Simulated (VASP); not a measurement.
# BAs in VASP: single point with PBE

Aim: the single point of BAs with PBE.

Everything below comes from runs of VASP 6.6.1. Logs are shortened: lines on timing, memory, paths and dates and some standing lists are left out, and cuts for length are marked.

## 1. The cell of the first run

The cell holds a slab with vacuum, 2 atoms: a = 3.399 Å, b = 3.399 Å, c = 21.460 Å, α = 90.00°, β = 90.00°, γ = 120.00°.

## 2. Single point, PBE

The input, INCAR:

```
PREC = Accurate
ENCUT = 420
EDIFF = 1E-6
ISMEAR = 0
SIGMA = 0.04
LREAL = False
LASPH = True
NELM = 120
ALGO = Normal
ISIF = 2
LWAVE = False
LCHARG = False
LDIPOL = True
IDIPOL = 3
DIPOL = 0.5 0.5 0.662
GGA = PE
NBANDS = 11
GGA_COMPAT = False
NELMDL = -8
```

The input, KPOINTS:

```
regular mesh
0
Gamma
  12 12 1
```

The input, POSCAR:

```
BAs
1.0
    3.3993455978      0.0000000000      0.0000000000
   -1.6996727989      2.9439196440      0.0000000000
    0.0000000000      0.0000000000     21.4600000000
B As
1 1
Direct
    0.3333333333      0.6666666667      0.6626449037
    0.0000000000      0.0000000000      0.6620437638
```

Potentials or basis: VASP PAW PBE potentials, release 64 (B, As).

The run is started by

```console
$ cat potpaw_PBE.64/B/POTCAR potpaw_PBE.64/As/POTCAR > POTCAR
$ mpirun -np 1 vasp_std > vasp.out
```

OUTCAR:

```text
PREC = Accurate
   ENCUT = 420
   EDIFF = 1E-6
   ISMEAR = 0
   LREAL = False
   LASPH = True
   NELM = 120
   ISIF = 2
   GGA = PE
   NELMDL = -8

 ion  position               nearest neighbor table
   1  0.333  0.667  0.663-   2 1.96   2 1.96   2 1.96
   2  0.000  0.000  0.662-   1 1.96   1 1.96   1 1.96

  LATTYP: Found a hexagonal cell.
 ALAT       =     3.3993455978
 C/A-ratio  =     6.3129797729

  Lattice vectors:

 A1 = (   3.3993455978,   0.0000000000,   0.0000000000)
 A2 = (  -1.6996727989,   2.9439196440,   0.0000000000)
 A3 = (   0.0000000000,   0.0000000000,  21.4600000000)

Analysis of symmetry for initial positions (statically):
=====================================================================
 Subroutine PRICEL returns:
 Original cell was already a primitive cell.

 Routine SETGRP: Setting up the symmetry group for a
 hexagonal supercell.

 Subroutine GETGRP returns: Found  6 space group operations
 (whereof  6 operations were pure point group operations)
 out of a pool of 24 trial point group operations.

The static configuration has the point symmetry C_3v.

Analysis of symmetry for dynamics (positions and initial velocities):
=====================================================================
 Subroutine PRICEL returns:
 Original cell was already a primitive cell.

 Routine SETGRP: Setting up the symmetry group for a
 hexagonal supercell.

 Subroutine GETGRP returns: Found  6 space group operations
 (whereof  6 operations were pure point group operations)
 out of a pool of 24 trial point group operations.

The dynamic configuration has the point symmetry C_3v.

 Subroutine INISYM returns: Found  6 space group operations
 (whereof  6 operations are pure point group operations),
 and found     1 'primitive' translations

----------------------------------------------------------------------------------------

                                     Primitive cell

  volume of cell :     214.7588

  direct lattice vectors                    reciprocal lattice vectors
     3.399345598  0.000000000  0.000000000     0.294174267  0.169841592  0.000000000
    -1.699672799  2.943919644  0.000000000     0.000000000  0.339683185  0.000000000
     0.000000000  0.000000000 21.460000000     0.000000000  0.000000000  0.046598322

  length of vectors
     3.399345598  3.399345598 21.460000000     0.339683185  0.339683185  0.046598322

  position of ions in fractional coordinates (direct lattice)
     0.333333333  0.666666667  0.662644904
     0.000000000  0.000000000  0.662043764

  ion indices of the primitive-cell ions
   primitive index   ion index
                 1           1
                 2           2

----------------------------------------------------------------------------------------

 KPOINTS: regular mesh

Automatic generation of k-mesh.
 Grid dimensions read from file:
 generate k-points for:   12   12    1

 Generating k-lattice:

  Cartesian coordinates                     Fractional coordinates (reciprocal lattice)
     0.024514522  0.014153466  0.000000000     0.083333333  0.000000000  0.000000000
     0.000000000  0.028306932  0.000000000     0.000000000  0.083333333  0.000000000
     0.000000000  0.000000000  0.046598322     0.000000000  0.000000000  1.000000000

  Length of vectors
     0.028306932  0.028306932  0.046598322

  Shift w.r.t. Gamma in fractional coordinates (k-lattice)
     0.000000000  0.000000000  0.000000000

 Subroutine IBZKPT returns following result:
 ===========================================

 Found     19 irreducible k-points:

 Following reciprocal coordinates:
            Coordinates               Weight
  0.000000  0.000000  0.000000      1.000000
  0.083333  0.000000  0.000000      6.000000
  0.166667 -0.000000  0.000000      6.000000
  0.250000 -0.000000  0.000000      6.000000
  0.333333 -0.000000  0.000000      6.000000
  0.416667  0.000000  0.000000      6.000000
[... 11 lines left out ...]
  0.333333  0.250000  0.000000     12.000000
  0.333333  0.333333  0.000000      2.000000
   k-points           NKPTS =     19   k-points in BZ     NKDIM =     19   number of bands    NBANDS=     11
   number of dos      NEDOS =    301   number of ions     NIONS =      2
   total plane-waves  NPLWV =  82944
   dimension x,y,z NGX =    24 NGY =   24 NGZ =  144
   dimension x,y,z NGXF=    48 NGYF=   48 NGZF=  288
   ions per type =               1   1
   NGX,Y,Z   is equivalent  to a cutoff of  11.74, 11.74, 11.16 a.u.
   NGXF,Y,Z  is equivalent  to a cutoff of  23.47, 23.47, 22.31 a.u.
 SYSTEM =  unknown system
   PREC   = accura    normal or accurate (medium, high low for compatibility)
   ISTART =      0    job   : 0-new  1-cont  2-samecut
   ICHARG =      2    charge: 1-file 2-atom 10-const
   ISPIN  =      1    spin polarized calculation?
   LNONCOLLINEAR =      F non collinear calculations
   LSORBIT =      F    spin-orbit coupling
   LASPH  =      T    aspherical Exc in radial PAW
   ENCUT  =  420.0 eV  30.87 Ry    5.56 a.u.   5.68  5.68 35.86*2*pi/ulx,y,z
   NELM   =    120;   NELMIN=  2; NELMDL= -8     # of ELM steps
   EDIFF  = 0.1E-05   stopping-criterion for ELM
   LREAL  =      F    real-space projection
   EDIFFG = 0.1E-04   stopping-criterion for IOM
   NSW    =      0    number of steps for IOM
   IBRION =     -1    ionic relax: 0-MD 1-quasi-New 2-CG
   NFREE  =      0    steps in history (QN), initial steepest desc. (CG)
   ISIF   =      2    stress and relaxation
   ISYM   =      2    0-nonsym 1-usesym 2-fastsym
   POTIM  = 0.5000    time-step for ionic-motion
   TEBEG  =    0.0;   TEEND  =   0.0 temperature during run
   PSTRESS=    0.0 pullay stress
   NELECT =       8.0000    total number of electrons
   NUPDOWN=      -1.0000    fix difference up-down
   EMIN   =  10.00;   EMAX   =-10.00  energy-range for DOS
   EFERMI =   0.00;   METHOD = LEGACY
   ISMEAR =     0;   SIGMA  =   0.04  broadening in eV -4-tet -1-fermi 0-gaus
   EFERMI_NEDOS =   21; number of points for ismear=-14 and -15
   IALGO  =     38    algorithm
   IMIX   =      4    mixing-type and parameters
     AMIX     =   0.40;   BMIX     =  1.00
     AMIX_MAG =   1.60;   BMIX_MAG =  1.00
  volume/ion in A,a.u.               =     107.38       724.63
  Fermi-wavevector in a.u.,A,eV,Ry     =   0.546749  1.033205  4.067247  0.298934
  Thomas-Fermi vector in A             =   1.576695
   LORBIT       =      0    0 simple, 1 ext, 2 COOP (PROOUT), +10 PAW based schemes
   GGA     = PE    functional components
   LHFCALC =     F    Hartree Fock is set to
   AEXX    =    0.0000 exact exchange contribution
   IVDW    =     0    specifies the selected vdW correction
   LEPSILON=     F    determine dielectric tensor
   LRPA    =     F    only Hartree local field effects (RPA)
 non-spin polarized calculation
 Gauss-broadening in eV      SIGMA  =   0.04
  energy-cutoff  :      420.00
  volume of cell :      214.76
 maximum number of plane-waves:      4223
 NGX is ok and might be reduce to    24
   NGX = 11   NGY = 11   NGZ = 71

 dipolmoment           0.000000      0.000000     -0.000001 electrons x Angstroem

 number of electron       7.9999999 magnetization

 dipolmoment           0.000000      0.000000      0.000561 electrons x Angstroem

 Free energy of the ion-electron system (eV)
  ---------------------------------------------------
  ext. energy  EPLUGINS =         0.00000000
  ---------------------------------------------------
  free energy    TOTEN  =       -10.64242291 eV

  energy without entropy =      -10.64242291  energy(sigma->0) =      -10.64242291

 E-fermi :  -3.3691     XC(G=0):  -2.0193

 val. band max:       -3.5610175841   @ k =   0.3333   0.3333   0.0000
 cond. band min:      -2.8025511325   @ k =   0.3333   0.3333   0.0000
 fundamental gap:      0.7584664516
 Fermi energy:        -3.3691375835

 k-point     1 :       0.0000    0.0000    0.0000
  band No.  band energies     occupation
      1     -17.3058      2.00000
      2      -7.4281      2.00000
      3      -5.1002      2.00000
      4      -5.1002      2.00000
      5      -0.0193      0.00000
      6       0.1707      0.00000
      7       1.1165      0.00000
      8       1.2055      0.00000
      9       1.2055      0.00000
     10       1.4407      0.00000
     11       2.2773      0.00000

 k-point     2 :       0.0833    0.0000    0.0000
  band No.  band energies     occupation
      1     -17.2108      2.00000
      2      -7.3207      2.00000
      3      -5.7358      2.00000
      4      -5.3067      2.00000
      5       0.1530      0.00000
      6       0.3116      0.00000
      7       1.2325      0.00000
      8       1.4380      0.00000
      9       1.5653      0.00000
     10       1.6198      0.00000
     11       2.3895      0.00000

 k-point     3 :       0.1667   -0.0000    0.0000
  band No.  band energies     occupation
      1     -16.9292      2.00000
      2      -7.1081      2.00000
      3      -7.0013      2.00000
      4      -5.7861      2.00000
      5       0.0090      0.00000
      6       0.5827      0.00000
      7       1.5689      0.00000
      8       1.9179      0.00000
      9       2.4129      0.00000
     10       2.5689      0.00000
     11       2.7164      0.00000
[... 197 lines left out ...]
 k-point    18 :       0.3333    0.2500    0.0000
  band No.  band energies     occupation
      1     -14.6319      2.00000
      2     -11.3650      2.00000
      3      -9.1271      2.00000
      4      -4.0392      2.00000
      5      -2.3439      0.00000
      6       2.2847      0.00000
      7       3.1281      0.00000
      8       4.1557      0.00000
      9       4.9111      0.00000
     10       5.6708      0.00000
     11       5.8830      0.00000

 k-point    19 :       0.3333    0.3333    0.0000
  band No.  band energies     occupation
      1     -14.4551      2.00000
      2     -11.4267      2.00000
      3      -9.4852      2.00000
      4      -3.5610      2.00000
      5      -2.8026      0.00000
      6       2.8420      0.00000
      7       2.9549      0.00000
      8       4.8512      0.00000
      9       5.4936      0.00000
     10       5.8803      0.00000
     11       6.2309      0.00000

------------------------ aborting loop because EDIFF is reached ----------------------------------------

 vacuum level on the upper side and lower side of the slab       (xc-potential included)        -0.086        -0.088

  FORCE on cell =-STRESS in cart. coord.  units (eV):
  Direction    XX          YY          ZZ          XY          YZ          ZX
  --------------------------------------------------------------------------------------
  -------------------------------------------------------------------------------------
  Total       -0.2526975     -0.2526975     -0.0058964      0.0000000      0.0000000     -0.0000000
  in kB       -1.8852132     -1.8852132     -0.0439896      0.0000000      0.0000000     -0.0000000
  external PRESSURE =      -1.2714720 kB  Pullay stress =       0.0000000 kB

 VOLUME and BASIS-vectors are now :
 -----------------------------------------------------------------------------
  energy-cutoff  :      420.00
  volume of cell :      214.76
      direct lattice vectors                 reciprocal lattice vectors
     3.399345598  0.000000000  0.000000000     0.294174267  0.169841592  0.000000000
    -1.699672799  2.943919644  0.000000000     0.000000000  0.339683185  0.000000000
     0.000000000  0.000000000 21.460000000     0.000000000  0.000000000  0.046598322

 POSITION                                       TOTAL-FORCE (eV/Angst)
 -----------------------------------------------------------------------------------
     -0.00000      1.96261     14.22036        -0.000000      0.000000     -0.015304
      0.00000      0.00000     14.20746         0.000000     -0.000000      0.015304
 -----------------------------------------------------------------------------------
    total drift:                               -0.000001      0.000000     -0.000195

  FREE ENERGIE OF THE ION-ELECTRON SYSTEM (eV)
  ---------------------------------------------------
  free  energy   TOTEN  =       -10.6424229115 eV

  energy  without entropy=      -10.6424229115  energy(sigma->0) =      -10.64242291

 vacuum level on the upper side and lower side of the slab         1.254         1.247
```

Run time: 89 s. Hardware: 1 thread of Intel Xeon 8481C, shared host; peak memory 0.27 GiB.

Results:

| Item | Value |
| --- | --- |
| Free energy | -10.6424 eV |
| Largest force | 0.015 eV/Å |
| Band gap on the k mesh | 0.76 eV |

Forces in eV/Å, atoms in the order of the input:
```
B    0.000  0.000 -0.015
As   0.000  0.000  0.015
```

Caveat: semilocal functionals underestimate gaps, and a narrow one can read as zero.
